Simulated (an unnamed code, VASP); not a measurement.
Two plane-wave programs on C

```xyz
2
Lattice="2.9265 0.0000 0.0000 -0.5195 2.2909 0.0000 -1.6910 -0.7968 4.0673" Properties=species:S:1:pos:R:3 pbc="T T T"
C     0.1140    0.0921    0.5900
C    -0.0174    1.0320    0.2337
```

Alike in both runs: task relaxation of cell and atoms; functional PBE; k mesh 6 × 8 × 4; occupations gaussian, width 0.1 eV; no spin polarisation.

|  | VASP | unnamed code |
| --- | --- | --- |
| version | VASP 6.6.1 | unnamed code |
| potentials or method | VASP PAW PBE potentials, release 64 (C) | scalar-relativistic, plane waves, PAW |
| plane-wave cutoff (eV) | 600 | 420 |
| valence electrons in the cell | 8 | 8 |

VASP gave:

| Item | Value |
| --- | --- |
| gap on the k mesh at the Fermi level, each at its own relaxed structure (eV) | none |
| relaxed volume (Å³/atom) | 7.64 |
| relaxed length of the cell vector where the two differ most in proportion (Å) | 1.648 |

Question: Which values does the unnamed code return?

Answer: gap on the k mesh at the Fermi level, each at its own relaxed structure (eV): none; relaxed volume (Å³/atom): 13.82; relaxed length of the cell vector where the two differ most in proportion (Å): 3.466.

A gap of «none» marks a metal or a gap that the smearing closes. One of these differences is far larger than is usual between the two programs; its cause wasn't traced.

The k mesh is coarse, so the values compare programs but aren't converged. Noted on VASP's run: the volume moved by over 15 %.
